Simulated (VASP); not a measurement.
The system is V.

```
V
1.0
    -1.37772    1.64119    1.64793
     1.50498   -1.49126    1.62526
     1.27255    1.38609   -1.49800
V
1
Direct
  0.00000 0.00000 0.00000
```

Base run:

* Program: VASP 6.6.1
* Functional: PBE
* Potentials or basis: VASP PAW PBE potentials, release 64 (V_sv)
* Cutoff: 520 eV
* k mesh: 9 × 10 × 11
* Occupations: fermi-dirac, width 0.05 eV
* Spin: collinear spin, ferromagnetic start
* Starting moments: [4.0] μB
* Fixed moment: 4 μB

Its results: pressure 70.8 GPa; site moments V +3.32 μB.

The run is repeated on the same cell with these changes: fixed moment from 4 μB to 3 μB; moments at the start from [4.0] to [3.0]. What comes out?

Pressure 42.8 GPa; site moments V +2.55 μB.

Caveats: the total moment is fixed, so each spin has its own Fermi level and the state may be an excited one; the stress differs along the axes, from 66 to 80 GPa (at least some runs); the stress differs along the axes, from 37 to 48 GPa (at least some runs).

Of two timed runs behind this (PBE single point), the shorter took 63 s of wall time and the longer 68 s, on one MPI rank of AMD EPYC 9R45 (Zen 5). Launch command: `mpirun -np 1 vasp_std > vasp.out`. The hosts were shared with other jobs.
